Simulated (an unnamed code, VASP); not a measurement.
**Two plane-wave programs on GaO5**

File INCAR:

```
SYSTEM = GaO5
ALGO = Normal
EDIFF = 1E-6
ENCUT = 600
GGA = PE
GGA_COMPAT = .FALSE.
ISIF = 2
ISMEAR = 0
LASPH = .TRUE.
LCHARG = .TRUE.
LELF = .TRUE.
LREAL = .FALSE.
LVHAR = .TRUE.
LWAVE = .FALSE.
NBANDS = 30
NELM = 120
PREC = Accurate
SIGMA = 0.1
```

KPOINTS

```
k-points
0
G
  6 6 4
  0 0 0
```

File POSCAR:

```
GaO5
1.0
    4.1706397600      0.0000000000      0.0000000000
   -2.0853198800      3.6118799800      0.0000000000
    0.0000000000      0.0000000000      4.2468198000
Ga O
1 5
Direct
    0.0000000000      0.0000000000      0.5000000000
    0.3333333300      0.6666666700      0.5838458000
    0.6666666700      0.3333333300      0.4161542000
    0.5000000000      0.0000000000      0.0000000000
    0.0000000000      0.5000000000      0.0000000000
    0.5000000000      0.5000000000      0.0000000000
```

Input for the unnamed code:

```yaml
crystal:
  lattice:
    - [4.17063976, 0.0, 0.0]
    - [-2.08531988, 3.61187998, 0.0]
    - [0.0, 0.0, 4.2468198]
  atoms:
    - { symbol: Ga, position: [0.0, 0.0, 0.5] }
    - { symbol: O, position: [0.33333333, 0.66666667, 0.5838458] }
    - { symbol: O, position: [0.66666667, 0.33333333, 0.4161542] }
    - { symbol: O, position: [0.5, 0.0, 0.0] }
    - { symbol: O, position: [0.0, 0.5, 0.0] }
    - { symbol: O, position: [0.5, 0.5, 0.0] }
basis:
  ecutwfc: 420
kpoints:
  mp_grid: { grid: [6, 6, 4] }
hamiltonian:
  xc: pbe
scf:
  occupations: { method: gaussian, width: 0.1 }
  lower_state_search: "off"
output:
  forces: true
  stress: true
  eigenvalues: true
```

Alike in both runs: task single point; functional PBE; k mesh 6 × 6 × 4; occupations gaussian, width 0.1 eV; no spin polarisation.

|  | VASP | unnamed code |
| --- | --- | --- |
| version | VASP 6.6.1 | unnamed code |
| potentials or method | VASP PAW PBE potentials, release 64 (Ga_d, O) | scalar-relativistic, plane waves, PAW |
| plane-wave cutoff (eV) | 600 | 420 |
| valence electrons in the cell | 43 | 43 |

|  | VASP | unnamed code | unnamed code less VASP |
| --- | --- | --- | --- |
| gap on the k mesh at the Fermi level (eV) | none | none | - |
| pressure (GPa) | -10.5 | -10.3 | +0.27 |
| traceless stress, the component that is largest in VASP (GPa) | 8.80 | 8.89 | +0.090 |
| rms of the force components (eV/Å) | 0.398 | 0.395 | -0.0030 |

Atom by atom the forces differ by 0.003 eV/Å (rms over components). A gap of «none» marks a metal or a gap that the smearing closes. With one functional, cell and mesh, what is left measures potentials, basis and numerics.

The k mesh is coarse, so the values compare programs but aren't converged.

How long it took:

- unnamed code: 5.6 s of wall time on 1 thread of an Intel Xeon at 2.5 GHz (Skylake/Cascade Lake), started by `dft run input.yaml --threads 1 --pin off --max-ram 2560MiB --backend cpu --events-out ev --progress --plain --runs-dir out`.

Each run was timed once on a shared host, so it is rough. A time includes anything else that the run computed. The unnamed code was a development build. These times show the scale of the cost.
